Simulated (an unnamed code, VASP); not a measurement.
**Two plane-wave programs on MgO**

```
Mg O
1.0
     2.13515   -2.13515    0.00000
     2.13515    0.00000   -2.13515
     8.82928    8.82928    8.82928
Mg O
6 6
Direct
  0.66667 0.66667 0.04030
  0.00000 0.00000 0.84639
  0.33333 0.33333 0.20152
  0.66667 0.66667 0.52396
  0.00000 0.00000 0.36274
  0.33333 0.33333 0.68517
  0.66667 0.66667 0.28213
  0.00000 0.00000 0.12091
  0.33333 0.33333 0.44335
  0.66667 0.66667 0.76578
  0.00000 0.00000 0.60457
  0.33333 0.33333 0.92700
```

Alike in both runs: task single point; functional PBEsol; k mesh 9 × 9 × 2; occupations gaussian, width 0.05 eV; no spin polarisation.

```csv
,VASP,unnamed code
version,VASP 6.6.1,unnamed code
potentials or method,"VASP PAW PBE potentials, release 64 (Mg, O)","scalar-relativistic, plane waves, PAW"
plane-wave cutoff (eV),520,420
valence electrons in the cell,48,96
```

|  | VASP | unnamed code | unnamed code less VASP |
| --- | --- | --- | --- |
| gap on the k mesh at the Fermi level (eV) | 1.72 | 1.75 | +0.032 |
| least direct gap on the mesh (eV) | 1.72 | 1.75 | +0.032 |
| pressure (GPa) | -8.6 | -8.1 | +0.53 |
| traceless stress, the component that is largest in VASP (GPa) | -3.26 | -3.25 | +0.007 |
| rms of the force components (eV/Å) | 0.655 | 0.653 | -0.0019 |

VASP's potentials were made for PBE, not for PBEsol. Atom by atom the forces differ by 0.004 eV/Å (rms over components). The functional is the same, so the differences come from potentials, cutoffs and numerics. VASP's potentials hold 48 valence electrons a cell and the unnamed code's 96, so a difference there can come from the potentials and not from the codes.

Time and hardware:

|  | VASP | unnamed code |
| --- | --- | --- |
| wall time | not given | 3.2 s |
| run on | 1 core | 2 threads |
| processor | AMD EPYC 9R45 (Zen 5) | Intel Xeon 6975P-C (Granite Rapids) |
| launch command | `mpirun -np 1 vasp_std > vasp.out` | `dft run input.yaml --threads 2 --pin off --max-ram 5120MiB --backend cpu --events-out ev --progress --plain --runs-dir out` |

Each run was timed once on a host shared with other jobs, which can slow it. A run may also have computed things that aren't shown. The unnamed code was a development build.
